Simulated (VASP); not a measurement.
Wanted: the native input for a VASP 6.6.1 run.

```yaml
Task: single point
Functional: r2SCAN
Potentials_or_basis: VASP PAW PBE potentials, release 64 (O, Se, Ca_sv)
Cutoff: 660 eV
k_mesh: 2 × 2 × 2
Occupations: gaussian, width 0.01 eV
Spin: no spin polarisation
Dipole_correction: no
Further_INCAR_settings: ALGO = Normal; EDIFF = 1e-06; NBANDS = 24
```

Crystal: Ca2SeO.

```xyz
4
Lattice="1.8846 1.0881 6.2920 -1.8846 1.0881 6.2920 0.0000 -2.1762 6.2920" Properties=species:S:1:pos:R:3 pbc="T T T"
O     1.8846    1.0881    6.2920
Se    0.0000    0.0000    9.4380
Ca    0.0000    0.0000    4.9828
Ca    0.0000    0.0000   13.8933
```

One way to write it, as run:

POSCAR

```
Ca2SeO
1.0
    1.8846278427      1.0880903923      6.2920270347
   -1.8846278427      1.0880903923      6.2920270347
    0.0000000000     -2.1761807846      6.2920270347
O Se Ca
1 1 2
Direct
    1.0000000000      0.0000000000      0.0000000000
    0.5000000000      0.5000000000      0.5000000000
    0.2639739702      0.2639739702      0.2639739702
    0.7360260298      0.7360260298      0.7360260298
```

INCAR.step1

```
ALGO = Normal
EDIFF = 1E-5
ENCUT = 660
GGA = PE
GGA_COMPAT = False
ISMEAR = 0
LASPH = True
LCHARG = False
LREAL = False
LWAVE = True
NBANDS = 24
NELM = 120
PREC = Accurate
SIGMA = 0.01
```

INCAR.step2

```
ALGO = Normal
EDIFF = 1E-6
ENCUT = 660
GGA_COMPAT = False
ISIF = 2
ISMEAR = 0
ISTART = 1
LASPH = True
LCHARG = False
LMIXTAU = True
LREAL = False
LWAVE = False
METAGGA = R2SCAN
NBANDS = 24
NELM = 120
PREC = Accurate
SIGMA = 0.01
```

KPOINTS

```
k-points
0
Gamma
  2 2 2
```

Potentials or basis: VASP PAW PBE potentials, release 64 (O, Se, Ca_sv).

Command:

```console
$ cat potpaw_PBE.64/O/POTCAR potpaw_PBE.64/Se/POTCAR potpaw_PBE.64/Ca_sv/POTCAR > POTCAR
$ cp INCAR.step1 INCAR
$ mpirun -np 1 vasp_std > vasp.out
$ cp INCAR.step2 INCAR
$ mpirun -np 1 vasp_std > vasp.out
```

It gave:

```yaml
Pressure: 2.2 GPa
Largest_force: 0.107 eV/Å
Band_gap_on_the_k_mesh: 2.02 eV (least direct gap 2.69 eV)
```

Caveat: the k points lie up to 0.98 Å⁻¹ apart; the PAW data sets were made with another functional, which shifts forces and pressure a little.

Wall time 5.2 min on 1 thread of Intel Xeon 8481C (shared host), peak memory 0.46 GiB.
